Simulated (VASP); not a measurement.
Nb2SiO: relaxation of cell and atoms with PBE

Crystal: Nb2SiO.

```
Nb Si O
1.0
     3.71338    0.00000    0.00000
     0.00000    3.71338    0.00000
     0.00000    0.00000    3.90828
Nb Si O
2 1 1
Direct
  0.50000 0.00000 0.50000
  0.00000 0.50000 0.50000
  0.50000 0.50000 0.00000
  0.00000 0.00000 0.00000
```

The cell was generated, and may not be a known phase.

```json
{
  "Program": "VASP 6.6.1",
  "Task": "relaxation of cell and atoms",
  "Functional": "PBE",
  "Potentials or basis": "VASP PAW PBE potentials, release 64 (Nb_sv, Si, O)",
  "Cutoff": "600 eV",
  "k mesh": "4 × 4 × 4",
  "Occupations": "gaussian, width 0.15 eV",
  "Spin": "no spin polarisation",
  "Dipole correction": "no",
  "Further INCAR settings": "ALGO = Normal; EDIFF = 1e-07; IBRION = 2; EDIFFG = -0.08; NSW = 36; ISIF = 3"
}
```

| Property | Result |
| --- | --- |
| Relaxed volume | 13.83 Å³/atom |
| Relaxed cell | a = 4.327 Å, b = 4.327 Å, c = 2.955 Å, α = 90.00°, β = 90.00°, γ = 90.00° |
| Space group after relaxing (to 0.1 Å) | P4/mmm (No. 123) |
| Energy gained by relaxing | 653.6 meV/atom |
| Ionic steps | 11 |
| Pressure after relaxing | 0.0 GPa |
| Band gap on the k mesh | zero (bands 18 and 19 overlap by 2.35 eV) |

The path:
| step | energy change (eV) | largest force (eV/Å) | pressure (GPa) | volume (Å³) |
| --- | --- | --- | --- | --- |
| 1 | 0.0000 | 0.0000 | 15.47 | 53.89 |
| 2 | -0.9183 | 0.0000 | -15.66 | 64.28 |
| 3 | -0.9201 | 0.0000 | -13.83 | 63.33 |
| 4 | -1.8633 | 0.0000 | -14.70 | 62.12 |
| 5 | -2.2185 | 0.0000 | -14.52 | 61.17 |
| 6 | -2.3655 | 0.0000 | -8.81 | 58.51 |
| 7 | -2.4060 | 0.0000 | -13.04 | 60.10 |
| 8 | -2.5704 | 0.0000 | 6.72 | 53.52 |
| 9 | -2.6098 | 0.0000 | -0.14 | 55.40 |
| 10 | -2.6135 | 0.0000 | -0.04 | 55.36 |
| 11 | -2.6144 | 0.0000 | 0.04 | 55.33 |

Final structure:
```xyz
4
Lattice="4.3271 0.0000 0.0000 0.0000 4.3271 0.0000 0.0000 0.0000 2.9552" Properties=species:S:1:pos:R:3 pbc="T T T"
Nb    2.1635    0.0000    1.4776
Nb    0.0000    2.1635    1.4776
Si    2.1635    2.1635    0.0000
O     0.0000    0.0000    0.0000
```

Levels at points of the mesh, in eV from the Fermi level:
```
           k point  band 16  band 17  band 18  band 19  band 20  band 21
(0.00, 0.00, 0.00)    -2.38    -0.70    -0.14    -0.14     0.63     0.63
(0.50, 0.00, 0.00)    -1.94    -1.33     0.10     0.18     0.71     1.16
(0.50, 0.50, 0.00)    -2.16    -2.16    -1.01     2.08     2.08     2.61
(0.00, 0.00, 0.50)    -2.85    -2.03     2.20     2.39     2.39     2.61
(0.50, 0.00, 0.50)    -1.67    -0.36    -0.35    -0.10     0.94     1.69
(0.50, 0.50, 0.50)    -2.35    -1.26    -0.34     0.39     0.39     0.78
```

Run time: 3.9 min on 1 thread of Intel Xeon 8481C (shared host), peak memory 0.19 GiB.

Caveat: the k points lie up to 0.53 Å⁻¹ apart in the final cell, too coarse for converged energies and pressures of a metal; a cell axis changed by over 15 % at a fixed basis, so the end point is rough.
